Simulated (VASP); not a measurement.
# Cr (P-1) in VASP: further runs

The runs below take Cr through single point, with PBE.

All numbers are computed with VASP 6.6.1; they aren't measurements. Logs are shortened: lines on timing, memory, paths and dates and some standing lists are left out, and cuts for length are marked.

### Step 1. The cell of the first run

The typed cell holds 1 atom: a = 2.564 Å, b = 2.575 Å, c = 2.614 Å, α = 60.73°, β = 61.16°, γ = 60.86°.

### Step 2. Single point, PBE

INCAR reads:

```
ALGO = Normal
EDIFF = 1E-7
ENCUT = 520
GGA = PE
ISIF = 2
ISMEAR = -1
LASPH = True
LCHARG = False
LREAL = False
LWAVE = False
NBANDS = 12
NELM = 80
PREC = Accurate
SIGMA = 0.05
```

KPOINTS reads:

```
k-points
0
Gamma
  12 12 12
```

POSCAR reads:

```
Cr
1.0
   -0.0174283700      1.8156326700      1.8106573700
    1.8310089900     -0.0170405700      1.8102695700
    1.8558983200      1.8401342100     -0.0419299100
Cr
1
Direct
    0.0000000000      0.0000000000      0.0000000000
```

Potentials or basis: VASP PAW PBE potentials, release 64 (Cr_pv).

Started as:

```console
cat potpaw_PBE.64/Cr_pv/POTCAR > POTCAR
mpirun -np 1 vasp_std > vasp.out
```

OUTCAR:

```text
EDIFF = 1E-7
   ENCUT = 520
   GGA = PE
   ISIF = 2
   ISMEAR = -1
   LASPH = True
   LREAL = False
   NELM = 80
   PREC = Accurate

 ion  position               nearest neighbor table
   1  0.000  0.000  0.000-

  LATTYP: Found a triclinic cell.
 ALAT       =     4.4579143179
 B/A-ratio  =     0.5752097813
 C/A-ratio  =     0.5884016498
 COS(alpha) =     0.0026486038
 COS(beta)  =     0.3043724544
 COS(gamma) =     0.8580110302

  Lattice vectors:

 A1 = (  -1.8384699500,  -3.6557668800,  -1.7687274600)
 A2 = (   0.0174283700,  -1.8156326700,  -1.8106573700)
 A3 = (  -0.0248893300,  -1.8571747800,   1.8521994800)

Analysis of symmetry for initial positions (statically):
=====================================================================
 Subroutine PRICEL returns:
 Original cell was already a primitive cell.

 Routine SETGRP: Setting up the symmetry group for a
 triclinic supercell.

 Subroutine GETGRP returns: Found  2 space group operations
 (whereof  2 operations were pure point group operations)
 out of a pool of  2 trial point group operations.

The static configuration has the point symmetry S_2 .

Analysis of symmetry for dynamics (positions and initial velocities):
=====================================================================
 Subroutine PRICEL returns:
 Original cell was already a primitive cell.

 Routine SETGRP: Setting up the symmetry group for a
 triclinic supercell.

 Subroutine GETGRP returns: Found  2 space group operations
 (whereof  2 operations were pure point group operations)
 out of a pool of  2 trial point group operations.

The dynamic configuration has the point symmetry S_2 .

 Subroutine INISYM returns: Found  2 space group operations
 (whereof  2 operations are pure point group operations),
 and found     1 'primitive' translations

----------------------------------------------------------------------------------------

                                     Primitive cell

  volume of cell :      12.4553

  direct lattice vectors                    reciprocal lattice vectors
    -0.017428370  1.815632670  1.810657370    -0.267390350  0.275902865  0.273050868
     1.831008990 -0.017040570  1.810269570     0.273617217 -0.269738007  0.273112875
     1.855898320  1.840134210 -0.041929910     0.266363859  0.268711517 -0.266886010

  length of vectors
     2.564235920  2.574870913  2.613849767     0.471356306  0.471397514  0.463015904

  position of ions in fractional coordinates (direct lattice)
     0.000000000  0.000000000  0.000000000

  ion indices of the primitive-cell ions
   primitive index   ion index
                 1           1

----------------------------------------------------------------------------------------

 KPOINTS: k-points

Automatic generation of k-mesh.
 Grid dimensions read from file:
 generate k-points for:   12   12   12

 Generating k-lattice:

  Cartesian coordinates                     Fractional coordinates (reciprocal lattice)
    -0.022282529  0.022991905  0.022754239     0.083333333  0.000000000  0.000000000
     0.022801435 -0.022478167  0.022759406     0.000000000  0.083333333  0.000000000
     0.022196988  0.022392626 -0.022240501     0.000000000  0.000000000  0.083333333

  Length of vectors
     0.039279692  0.039283126  0.038584659

  Shift w.r.t. Gamma in fractional coordinates (k-lattice)
     0.000000000  0.000000000  0.000000000

 Subroutine IBZKPT returns following result:
 ===========================================

 Found    868 irreducible k-points:

 Following reciprocal coordinates:
            Coordinates               Weight
  0.000000  0.000000  0.000000      1.000000
  0.083333 -0.000000 -0.000000      2.000000
  0.166667 -0.000000 -0.000000      2.000000
  0.250000 -0.000000  0.000000      2.000000
  0.333333 -0.000000 -0.000000      2.000000
  0.416667 -0.000000 -0.000000      2.000000
[... 16 lines left out ...]
  0.250000  0.166667  0.000000      2.000000
  0.333333  0.166667 -0.000000      2.000000
 [... further k-points ...]
   k-points           NKPTS =    868   k-points in BZ     NKDIM =    868   number of bands    NBANDS=     12
   number of dos      NEDOS =    301   number of ions     NIONS =      1
   total plane-waves  NPLWV =   8000
   dimension x,y,z NGX =    20 NGY =   20 NGZ =   20
   dimension x,y,z NGXF=    40 NGYF=   40 NGZF=   40
   ions per type =               1
   NGX,Y,Z   is equivalent  to a cutoff of  12.97, 12.91, 12.72 a.u.
   NGXF,Y,Z  is equivalent  to a cutoff of  25.93, 25.83, 25.44 a.u.
 SYSTEM =  unknown system
   PREC   = accura    normal or accurate (medium, high low for compatibility)
   ISTART =      0    job   : 0-new  1-cont  2-samecut
   ICHARG =      2    charge: 1-file 2-atom 10-const
   ISPIN  =      1    spin polarized calculation?
   LNONCOLLINEAR =      F non collinear calculations
   LSORBIT =      F    spin-orbit coupling
   LASPH  =      T    aspherical Exc in radial PAW
   ENCUT  =  520.0 eV  38.22 Ry    6.18 a.u.   4.77  4.79  4.86*2*pi/ulx,y,z
   NELM   =     80;   NELMIN=  2; NELMDL= -5     # of ELM steps
   EDIFF  = 0.1E-06   stopping-criterion for ELM
   LREAL  =      F    real-space projection
   EDIFFG = 0.1E-05   stopping-criterion for IOM
   NSW    =      0    number of steps for IOM
   IBRION =     -1    ionic relax: 0-MD 1-quasi-New 2-CG
   NFREE  =      0    steps in history (QN), initial steepest desc. (CG)
   ISIF   =      2    stress and relaxation
   ISYM   =      2    0-nonsym 1-usesym 2-fastsym
   POTIM  = 0.5000    time-step for ionic-motion
   TEBEG  =    0.0;   TEEND  =   0.0 temperature during run
   PSTRESS=    0.0 pullay stress
   NELECT =      12.0000    total number of electrons
   NUPDOWN=      -1.0000    fix difference up-down
   EMIN   =  10.00;   EMAX   =-10.00  energy-range for DOS
   EFERMI =   0.00;   METHOD = LEGACY
   ISMEAR =    -1;   SIGMA  =   0.05  broadening in eV -4-tet -1-fermi 0-gaus
   EFERMI_NEDOS =   21; number of points for ismear=-14 and -15
   IALGO  =     38    algorithm
   IMIX   =      4    mixing-type and parameters
     AMIX     =   0.40;   BMIX     =  1.00
     AMIX_MAG =   1.60;   BMIX_MAG =  1.00
  volume/ion in A,a.u.               =      12.46        84.05
  Fermi-wavevector in a.u.,A,eV,Ry     =   1.616903  3.055504 35.570735  2.614375
  Thomas-Fermi vector in A             =   2.711414
   LORBIT       =      0    0 simple, 1 ext, 2 COOP (PROOUT), +10 PAW based schemes
   GGA     = PE    functional components
   LHFCALC =     F    Hartree Fock is set to
   AEXX    =    0.0000 exact exchange contribution
   IVDW    =     0    specifies the selected vdW correction
   LEPSILON=     F    determine dielectric tensor
   LRPA    =     F    only Hartree local field effects (RPA)
 non-spin polarized calculation
  energy-cutoff  :      520.00
  volume of cell :       12.46
 maximum number of plane-waves:       345
   NGX =  9   NGY =  9   NGZ =  9

 number of electron      11.9999996 magnetization

 Free energy of the ion-electron system (eV)
  ---------------------------------------------------
  ext. energy  EPLUGINS =         0.00000000
  ---------------------------------------------------
  free energy    TOTEN  =        -9.11651600 eV

  energy without entropy =       -9.10142826  energy(sigma->0) =       -9.10897213

 E-fermi :   9.7130     XC(G=0): -13.2277

 val. band max:        9.7130198938   @ k =   0.0833  -0.0000   0.3333
 cond. band min:       9.7142723174   @ k =  -0.0833  -0.0833   0.4167
 fundamental gap:      0.0012524236
 Fermi energy:         9.7130334842

 k-point     1 :       0.0000    0.0000    0.0000
  band No.  band energies     occupation
      1     -32.7842      2.00000
      2     -32.7484      2.00000
      3     -32.7283      2.00000
      4       2.3630      2.00000
      5       9.1179      1.99999
      6       9.2968      1.99952
      7       9.4822      1.98043
      8      10.9016      0.00000
      9      11.0002      0.00000
     10      17.1648      0.00000
     11      29.1676      0.00000
     12      33.9273      0.00000

 k-point     2 :       0.0833   -0.0000   -0.0000
  band No.  band energies     occupation
      1     -32.8082      2.00000
      2     -32.7764      2.00000
      3     -32.7394      2.00000
      4       2.6325      2.00000
      5       9.1252      1.99998
      6       9.2890      1.99959
      7       9.5336      1.94626
      8      10.8588      0.00000
      9      10.9489      0.00000
     10      17.1647      0.00000
     11      29.2038      0.00000
     12      32.4305      0.00000

 k-point     3 :       0.1667   -0.0000   -0.0000
  band No.  band energies     occupation
      1     -32.9375      2.00000
      2     -32.7977      2.00000
      3     -32.7599      2.00000
      4       3.3948      2.00000
      5       8.8982      2.00000
      6       9.4096      1.99538
      7       9.7022      1.10746
      8      10.8264      0.00000
      9      10.8866      0.00000
     10      17.1646      0.00000
     11      28.0736      0.00000
     12      30.4626      0.00000
[... 286 lines left out ...]
 k-point    23 :       0.2500    0.1667    0.0000
  band No.  band energies     occupation
      1     -33.0494      2.00000
      2     -32.8613      2.00000
      3     -32.8363      2.00000
      4       4.5320      2.00000
      5       8.2324      2.00000
      6       9.7305      0.82673
      7      10.0843      0.00119
      8      10.5158      0.00000
      9      11.3486      0.00000
     10      17.1643      0.00000
     11      27.7181      0.00000
     12      29.5056      0.00000

 k-point    24 :       0.3333    0.1667   -0.0000
  band No.  band energies     occupation
      1     -33.1983      2.00000
      2     -32.8883      2.00000
      3     -32.8671      2.00000
      4       5.5257      2.00000
      5       8.0352      2.00000
      6       9.3259      1.99913
      7      10.0804      0.00129
      8      11.3363      0.00000
      9      11.6891      0.00000
     10      17.1637      0.00000
     11      24.5212      0.00000
     12      28.8101      0.00000

 [... further k-points ...]

------------------------ aborting loop because EDIFF is reached ----------------------------------------

  FORCE on cell =-STRESS in cart. coord.  units (eV):
  Direction    XX          YY          ZZ          XY          YZ          ZX
  --------------------------------------------------------------------------------------
  -------------------------------------------------------------------------------------
  Total       -0.6964639     -0.8449408     -0.9136258      0.0067913     -0.1592008     -0.1536024
  in kB      -89.5891275   -108.6883498   -117.5236040      0.8735908    -20.4786849    -19.7585311
  external PRESSURE =    -105.2670271 kB  Pullay stress =       0.0000000 kB

 VOLUME and BASIS-vectors are now :
 -----------------------------------------------------------------------------
  energy-cutoff  :      520.00
  volume of cell :       12.46
      direct lattice vectors                 reciprocal lattice vectors
    -0.017428370  1.815632670  1.810657370    -0.267390350  0.275902865  0.273050868
     1.831008990 -0.017040570  1.810269570     0.273617217 -0.269738007  0.273112875
     1.855898320  1.840134210 -0.041929910     0.266363859  0.268711517 -0.266886010

 POSITION                                       TOTAL-FORCE (eV/Angst)
 -----------------------------------------------------------------------------------
      0.00000      0.00000      0.00000        -0.000000      0.000000      0.000000
 -----------------------------------------------------------------------------------
    total drift:                                0.000000      0.000000      0.000000

  FREE ENERGIE OF THE ION-ELECTRON SYSTEM (eV)
  ---------------------------------------------------
  free  energy   TOTEN  =        -9.1165160015 eV

  energy  without entropy=       -9.1014282646  energy(sigma->0) =       -9.10897213
```

It took 2.7 min on 1 thread of Intel Xeon 8259CL, shared host; peak memory 0.23 GiB.

Results:

| Property | Result |
| --- | --- |
| Free energy | -9.1165 eV |
| Pressure | -10.5 GPa |
| Band gap on the k mesh | zero (bands 6 and 7 overlap by 2.63 eV) |

Stress tensor (GPa, compression positive):
```
 -8.96   0.09  -1.98
  0.09 -10.87  -2.05
 -1.98  -2.05 -11.75
```

Levels at points of the mesh, in eV from the Fermi level:
```tsv
k point	band 4	band 5	band 6	band 7	band 8	band 9
(0.00, 0.00, 0.00)	-7.35	-0.60	-0.42	-0.23	1.19	1.29
(0.50, 0.00, 0.00)	-3.73	-0.66	-0.38	0.75	2.24	2.45
(0.00, 0.50, 0.00)	-3.73	-0.73	-0.31	0.75	2.27	2.43
(0.50, 0.50, 0.00)	-3.86	-3.08	2.29	2.62	2.69	3.59
(0.00, 0.00, 0.50)	-3.75	-0.59	-0.35	0.45	2.28	2.34
(0.50, 0.00, 0.50)	-3.87	-3.07	2.31	2.60	2.69	3.52
(0.00, 0.50, 0.50)	-3.87	-3.06	2.31	2.62	2.66	3.33
(0.50, 0.50, 0.50)	-3.72	-0.65	-0.47	0.96	2.30	2.46
```

Caveat: the cell stands under tension; the run has no spin polarisation. Spin polarisation is off, so any magnetic state and its effect on volume and gap are missing.

### Step 3. Single point, PBE, collinear spin, zero start

INCAR reads:

```
  PREC = Accurate
  ENCUT = 520
  EDIFF = 1E-6
  ISMEAR = -1
  SIGMA = 0.05
  LREAL = F
  LASPH = T
  NELM = 150
  ALGO = Normal
  ISIF = 2
  LWAVE = F
  LCHARG = F
  ISPIN = 2
  MAGMOM = 0
  LORBIT = 11
  NUPDOWN = 0.0
  LMAXMIX = 4
  GGA = PE
  NBANDS = 16
```

KPOINTS reads:

```
regular mesh
0
Gamma
  10 10 10
```

POSCAR is that of step 2.

Potentials or basis: VASP PAW PBE potentials, release 64 (Cr_pv).

Started as:

```console
cat potpaw_PBE.64/Cr_pv/POTCAR > POTCAR
mpirun -np 1 vasp_std > vasp.out
```

Wall time 3.8 min (1 thread of Intel Xeon 8259CL, shared host); peak memory 0.25 GiB.

Results (log left out):

```
Free energy                                           : -9.1112 eV
Pressure                                              : -10.5 GPa
Net moment                                            : 0.00 μB per cell
Valence electrons inside the program's atomic spheres : Cr 10.92
```

Stress tensor (GPa, compression positive):
```
 -9.00  -0.26  -1.74
 -0.26 -10.71  -1.87
 -1.74  -1.87 -11.67
```

Caveat: the cell stands under tension; the total moment is fixed, so each spin has its own Fermi level.

(Continued in part 2 of 2.)
